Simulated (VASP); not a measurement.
# Pt (R-3m) in VASP: single point with LDA

Aim: the single point of Pt with LDA.

Everything below comes from runs of VASP 6.6.1. Logs are shortened: lines on timing, memory, paths and dates and some standing lists are left out, and cuts for length are marked.

**1. The cell of the first run**

Symmetry: R-3m, No. 166, trigonal system. The conventional cell has a = 2.813 Å, b = 2.813 Å, c = 13.830 Å, α = 90.00°, β = 90.00°, γ = 120.00°. Pt (site symmetry -3m) has 6 Pt at 2.81 Å within 3.7 Å.

**2. Single point, LDA**

The input, INCAR:

```
SYSTEM = Pt
PREC = Accurate
ENCUT = 500
EDIFF = 1E-6
ISMEAR = 1
SIGMA = 0.05
LREAL = .False.
LASPH = .True.
NELM = 120
ALGO = Normal
ISIF = 2
LWAVE = .False.
LCHARG = .False.
GGA = CA
NBANDS = 11
GGA_COMPAT = .False.
```

The input, KPOINTS:

```
Automatic mesh
0
Gamma
  12 12 12
  0 0 0
```

The input, POSCAR:

```
Pt
1.0
    1.4066860000      0.8121510000      4.6101320000
   -1.4066860000      0.8121510000      4.6101320000
    0.0000000000     -1.6243010000      4.6101320000
Pt
1
Direct
    0.0000000000      0.0000000000      0.0000000000
```

Potentials or basis: VASP PAW LDA potentials, release 64 (Pt).

Run with:

```sh
$ cat potpaw_LDA.64/Pt/POTCAR > POTCAR
$ mpirun -np 1 vasp_std > vasp.out
```

OUTCAR:

```text
SYSTEM = Pt
   PREC = Accurate
   ENCUT = 500
   EDIFF = 1E-6
   ISMEAR = 1
   LREAL = .False.
   LASPH = .True.
   NELM = 120
   ISIF = 2
   GGA = CA

 ion  position               nearest neighbor table
   1  0.000  0.000  0.000-

  LATTYP: Found a trigonal (rhomboedric) cell.
 ALAT       =     4.8879107814
 COS(alpha) =     0.8343551661

  Lattice vectors:

 A1 = (   1.4066860000,   0.8121510000,   4.6101320000)
 A2 = (  -1.4066860000,   0.8121510000,   4.6101320000)
 A3 = (   0.0000000000,  -1.6243010000,   4.6101320000)

Analysis of symmetry for initial positions (statically):
=====================================================================
 Subroutine PRICEL returns:
 Original cell was already a primitive cell.

 Routine SETGRP: Setting up the symmetry group for a
 trigonal (rhombohedral) supercell.

 Subroutine GETGRP returns: Found 12 space group operations
 (whereof 12 operations were pure point group operations)
 out of a pool of 12 trial point group operations.

The static configuration has the point symmetry D_3d.

Analysis of symmetry for dynamics (positions and initial velocities):
=====================================================================
 Subroutine PRICEL returns:
 Original cell was already a primitive cell.

 Routine SETGRP: Setting up the symmetry group for a
 trigonal (rhombohedral) supercell.

 Subroutine GETGRP returns: Found 12 space group operations
 (whereof 12 operations were pure point group operations)
 out of a pool of 12 trial point group operations.

The dynamic configuration has the point symmetry D_3d.

 Subroutine INISYM returns: Found 12 space group operations
 (whereof 12 operations are pure point group operations),
 and found     1 'primitive' translations

----------------------------------------------------------------------------------------

                                     Primitive cell

  volume of cell :      31.6008

  direct lattice vectors                    reciprocal lattice vectors
     1.406686000  0.812151000  4.610132000     0.355445352  0.205216438  0.072304495
    -1.406686000  0.812151000  4.610132000    -0.355445352  0.205216438  0.072304495
     0.000000000 -1.624301000  4.610132000     0.000000000 -0.410432875  0.072304539

  length of vectors
     4.887910781  4.887910781  4.887910678     0.416753074  0.416753074  0.416753034

  position of ions in fractional coordinates (direct lattice)
     0.000000000  0.000000000  0.000000000

  ion indices of the primitive-cell ions
   primitive index   ion index
                 1           1

----------------------------------------------------------------------------------------

 KPOINTS: Automatic mesh

Automatic generation of k-mesh.
 Grid dimensions read from file:
 generate k-points for:   12   12   12

 Generating k-lattice:

  Cartesian coordinates                     Fractional coordinates (reciprocal lattice)
     0.029620446  0.017101370  0.006025375     0.083333333 -0.000000000  0.000000000
    -0.029620446  0.017101370  0.006025375    -0.000000000  0.083333333  0.000000000
     0.000000000 -0.034202740  0.006025378     0.000000000  0.000000000  0.083333333

  Length of vectors
     0.034729423  0.034729423  0.034729420

  Shift w.r.t. Gamma in fractional coordinates (k-lattice)
     0.000000000  0.000000000  0.000000000

 Subroutine IBZKPT returns following result:
 ===========================================

 Found    189 irreducible k-points:

 Following reciprocal coordinates:
            Coordinates               Weight
  0.000000  0.000000  0.000000      1.000000
  0.083333  0.000000 -0.000000      6.000000
  0.166667  0.000000 -0.000000      6.000000
  0.250000  0.000000 -0.000000      6.000000
  0.333333  0.000000 -0.000000      6.000000
  0.416667  0.000000 -0.000000      6.000000
[... 16 lines left out ...]
  0.500000  0.166667  0.000000     12.000000
 -0.416667  0.166667  0.000000     12.000000
 [... further k-points ...]
   k-points           NKPTS =    189   k-points in BZ     NKDIM =    189   number of bands    NBANDS=     11
   number of dos      NEDOS =    301   number of ions     NIONS =      1
   total plane-waves  NPLWV =  46656
   dimension x,y,z NGX =    36 NGY =   36 NGZ =   36
   dimension x,y,z NGXF=    72 NGYF=   72 NGZF=   72
   ions per type =               1
   NGX,Y,Z   is equivalent  to a cutoff of  12.24, 12.24, 12.24 a.u.
   NGXF,Y,Z  is equivalent  to a cutoff of  24.49, 24.49, 24.49 a.u.
 SYSTEM =  Pt
   PREC   = accura    normal or accurate (medium, high low for compatibility)
   ISTART =      0    job   : 0-new  1-cont  2-samecut
   ICHARG =      2    charge: 1-file 2-atom 10-const
   ISPIN  =      1    spin polarized calculation?
   LNONCOLLINEAR =      F non collinear calculations
   LSORBIT =      F    spin-orbit coupling
   LASPH  =      T    aspherical Exc in radial PAW
   ENCUT  =  500.0 eV  36.75 Ry    6.06 a.u.   8.91  8.91  8.91*2*pi/ulx,y,z
   NELM   =    120;   NELMIN=  2; NELMDL= -5     # of ELM steps
   EDIFF  = 0.1E-05   stopping-criterion for ELM
   LREAL  =      F    real-space projection
   EDIFFG = 0.1E-04   stopping-criterion for IOM
   NSW    =      0    number of steps for IOM
   IBRION =     -1    ionic relax: 0-MD 1-quasi-New 2-CG
   NFREE  =      0    steps in history (QN), initial steepest desc. (CG)
   ISIF   =      2    stress and relaxation
   ISYM   =      2    0-nonsym 1-usesym 2-fastsym
   POTIM  = 0.5000    time-step for ionic-motion
   TEBEG  =    0.0;   TEEND  =   0.0 temperature during run
   PSTRESS=    0.0 pullay stress
   NELECT =      10.0000    total number of electrons
   NUPDOWN=      -1.0000    fix difference up-down
   EMIN   =  10.00;   EMAX   =-10.00  energy-range for DOS
   EFERMI =   0.00;   METHOD = LEGACY
   ISMEAR =     1;   SIGMA  =   0.05  broadening in eV -4-tet -1-fermi 0-gaus
   EFERMI_NEDOS =   21; number of points for ismear=-14 and -15
   IALGO  =     38    algorithm
   IMIX   =      4    mixing-type and parameters
     AMIX     =   0.40;   BMIX     =  1.00
     AMIX_MAG =   1.60;   BMIX_MAG =  1.00
  volume/ion in A,a.u.               =      31.60       213.25
  Fermi-wavevector in a.u.,A,eV,Ry     =   1.115601  2.108179 16.933328  1.244564
  Thomas-Fermi vector in A             =   2.252207
   LORBIT       =      0    0 simple, 1 ext, 2 COOP (PROOUT), +10 PAW based schemes
   GGA     = CA    functional components
   LHFCALC =     F    Hartree Fock is set to
   AEXX    =    0.0000 exact exchange contribution
   IVDW    =     0    specifies the selected vdW correction
   LEPSILON=     F    determine dielectric tensor
   LRPA    =     F    only Hartree local field effects (RPA)
 non-spin polarized calculation
 Methfessel and Paxton  Order N= 1 SIGMA  =   0.05
  energy-cutoff  :      500.00
  volume of cell :       31.60
 maximum number of plane-waves:       822
   NGX = 17   NGY = 17   NGZ = 17

 number of electron      10.0000000 magnetization

 number of electron       9.9999999 magnetization

 Free energy of the ion-electron system (eV)
  ---------------------------------------------------
  ext. energy  EPLUGINS =         0.00000000
  ---------------------------------------------------
  free energy    TOTEN  =        -5.72019451 eV

  energy without entropy =       -5.71846236  energy(sigma->0) =       -5.71961712

 E-fermi :   1.2257     XC(G=0):  -9.2107

 val. band max:        1.2247491982   @ k =   0.4167   0.1667   0.0833
 cond. band min:       1.2444990255   @ k =   0.4167   0.3333   0.0833
 fundamental gap:      0.0197498273
 Fermi energy:         1.2257202996

 k-point     1 :       0.0000    0.0000    0.0000
  band No.  band energies     occupation
      1      -4.9531      2.00000
      2      -1.0453      2.00000
      3      -1.0452      2.00000
      4      -0.5130      2.00000
      5       1.5044     -0.00000
      6       1.5044     -0.00000
      7       5.4741      0.00000
      8      10.1380      0.00000
      9      18.3331      0.00000
     10      23.5748      0.00000
     11      25.0737      0.00000

 k-point     2 :       0.0833    0.0000   -0.0000
  band No.  band energies     occupation
      1      -4.6931      2.00000
      2      -1.1592      2.00000
      3      -0.8744      2.00000
      4      -0.4260      2.00000
      5       1.1548      2.06223
      6       1.4636     -0.00000
      7       5.9353      0.00000
      8      10.2790      0.00000
      9      18.6498      0.00000
     10      23.0501      0.00000
     11      23.5732      0.00000

 k-point     3 :       0.1667    0.0000   -0.0000
  band No.  band energies     occupation
      1      -3.9881      2.00000
      2      -1.3763      2.00000
      3      -0.3839      2.00000
      4      -0.1836      2.00000
      5       0.4400      2.00000
      6       1.3536     -0.00178
      7       6.9553      0.00000
      8      10.7358      0.00000
      9      18.5012      0.00000
     10      20.8567      0.00000
     11      22.1785      0.00000

 k-point     4 :       0.2500    0.0000   -0.0000
  band No.  band energies     occupation
      1      -3.2769      2.00000
      2      -1.1556      2.00000
      3      -0.3026      2.00000
      4       0.2003      2.00000
      5       0.3538      2.00000
      6       1.2072      1.58176
      7       8.0854      0.00000
      8      11.5777      0.00000
      9      15.6035      0.00000
     10      19.3702      0.00000
     11      20.9315      0.00000

 k-point     5 :       0.3333    0.0000   -0.0000
  band No.  band energies     occupation
      1      -3.2168      2.00000
      2      -0.8663      2.00000
      3       0.1820      2.00000
      4       0.6376      2.00000
      5       1.0649      2.00005
      6       1.1961      1.83356
      7       9.1346      0.00000
      8      12.2416      0.00000
      9      12.7952      0.00000
     10      17.3192      0.00000
     11      19.0533      0.00000
[... 211 lines left out ...]
 k-point    21 :       0.3333    0.1667   -0.0000
  band No.  band energies     occupation
      1      -2.4338      2.00000
      2      -1.8902      2.00000
      3      -0.5130      2.00000
      4       0.4720      2.00000
      5       0.9614      2.00000
      6       1.2776     -0.05727
      7       7.9806      0.00000
      8      13.1154      0.00000
      9      15.2931      0.00000
     10      17.0321      0.00000
     11      18.3753      0.00000

 k-point    22 :       0.4167    0.1667    0.0000
  band No.  band energies     occupation
      1      -2.3654      2.00000
      2      -1.1399      2.00000
      3      -0.8518      2.00000
      4       0.6783      2.00000
      5       0.7918      2.00000
      6       2.7328      0.00000
      7       8.9967      0.00000
      8      12.0792      0.00000
      9      14.5116      0.00000
     10      15.6072      0.00000
     11      17.6181      0.00000

 k-point    23 :       0.5000    0.1667    0.0000
  band No.  band energies     occupation
      1      -2.6135      2.00000
      2      -1.0600      2.00000
      3      -0.0414      2.00000
      4       0.4619      2.00000
      5       0.9937      2.00000
      6       4.5081      0.00000
      7       9.1323      0.00000
      8      10.1619      0.00000
      9      14.4563      0.00000
     10      15.7533      0.00000
     11      16.6976      0.00000

 k-point    24 :      -0.4167    0.1667    0.0000
  band No.  band energies     occupation
      1      -2.7057      2.00000
      2      -1.1202      2.00000
      3       0.3795      2.00000
      4       0.4779      2.00000
      5       0.9951      2.00000
      6       6.1844      0.00000
      7       7.0820      0.00000
      8      11.2388      0.00000
      9      13.9449      0.00000
     10      15.2749      0.00000
     11      15.7080      0.00000

 [... further k-points ...]

------------------------ aborting loop because EDIFF is reached ----------------------------------------

  FORCE on cell =-STRESS in cart. coord.  units (eV):
  Direction    XX          YY          ZZ          XY          YZ          ZX
  --------------------------------------------------------------------------------------
  -------------------------------------------------------------------------------------
  Total       -5.7531517     -5.7531535     -0.3813783      0.0000000     -0.0000000      0.0000000
  in kB     -291.6876418   -291.6877322    -19.3360672      0.0000000     -0.0000014      0.0000000
  external PRESSURE =    -200.9038138 kB  Pullay stress =       0.0000000 kB

 VOLUME and BASIS-vectors are now :
 -----------------------------------------------------------------------------
  energy-cutoff  :      500.00
  volume of cell :       31.60
      direct lattice vectors                 reciprocal lattice vectors
     1.406686000  0.812151000  4.610132000     0.355445352  0.205216438  0.072304495
    -1.406686000  0.812151000  4.610132000    -0.355445352  0.205216438  0.072304495
     0.000000000 -1.624301000  4.610132000     0.000000000 -0.410432875  0.072304539

 POSITION                                       TOTAL-FORCE (eV/Angst)
 -----------------------------------------------------------------------------------
      0.00000      0.00000      0.00000         0.000000     -0.000000      0.000000
 -----------------------------------------------------------------------------------
    total drift:                                0.000000      0.000000     -0.000000

  FREE ENERGIE OF THE ION-ELECTRON SYSTEM (eV)
  ---------------------------------------------------
  free  energy   TOTEN  =        -5.7201945057 eV

  energy  without entropy=       -5.7184623619  energy(sigma->0) =       -5.71961712
```

Wall time 87 s (1 thread of Intel Xeon Platinum 8259CL at 2.50GHz (Skylake/Cascade Lake), shared host); peak memory 0.21 GiB.

What came out:

```
Free energy            : -5.7202 eV
Pressure               : -20.1 GPa
Band gap on the k mesh : zero (band 5 reaches 2.19 eV, above the bottom of band 6 at 1.20 eV)
```

Levels at points of the mesh, in eV from the Fermi level:
| k point | band 1 | band 2 | band 3 | band 4 | band 5 | band 6 | band 7 | band 8 | band 9 | band 10 |
| --- | --- | --- | --- | --- | --- | --- | --- | --- | --- | --- |
| (0.00, 0.00, 0.00) | -6.18 | -2.27 | -2.27 | -1.74 | 0.28 | 0.28 | 4.25 | 8.91 | 17.11 | 22.35 |
| (0.50, 0.00, 0.00) | -4.69 | -2.57 | -0.30 | -0.28 | 0.97 | 2.74 | 5.96 | 9.27 | 13.35 | 13.82 |
| (0.50, 0.50, 0.00) | -4.69 | -2.63 | -0.28 | -0.16 | 0.97 | 2.93 | 6.26 | 7.97 | 11.73 | 15.40 |
| (0.50, 0.50, 0.50) | -6.06 | -2.27 | -2.27 | -0.90 | 0.28 | 0.28 | 1.33 | 13.71 | 17.06 | 18.47 |

Caveat: spin-orbit coupling is left out, which moves the levels of the heavy elements.
